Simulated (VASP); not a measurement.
Ge, 2 atoms in the cell. It takes space group P6_3/mmc (No. 194, hexagonal). The conventional cell has a = 2.938 Å, b = 2.938 Å, c = 4.555 Å, α = 90.00°, β = 90.00°, γ = 120.00°. Within 3.7 Å of Ge (site symmetry -6m2) lie 12 Ge at 2.84 to 2.94 Å. This isn't the form of Ge at room conditions, which is diamond.

* Program: VASP 6.6.1
* Task: single point
* Functional: PBE
* Potentials or basis: VASP PAW PBE potentials, release 64 (Ge_d)
* Cutoff: 520 eV
* k mesh: 19 × 19 × 11
* Occupations: fermi-dirac, width 0.1 eV
* Spin: no spin polarisation
* Dipole correction: no
* Further INCAR settings: ALGO = Normal; EDIFF = 1e-07; NBANDS = 21

Potentials or basis: VASP PAW PBE potentials, release 64 (Ge_d).

Launch:

```sh
$ cat potpaw_PBE.64/Ge_d/POTCAR > POTCAR
$ mpirun -np 1 vasp_std > vasp.out
```

Hardware: 1 thread of Intel(R) Xeon(R) Platinum 8488C (Sapphire Rapids) (shared host).

Task: How long does it take, and how much memory?

Result: Wall time 76 s on 1 thread of Intel(R) Xeon(R) Platinum 8488C (Sapphire Rapids), on a shared host, peak memory 0.25 GiB. Counts: scf iterations 12, k points 240.
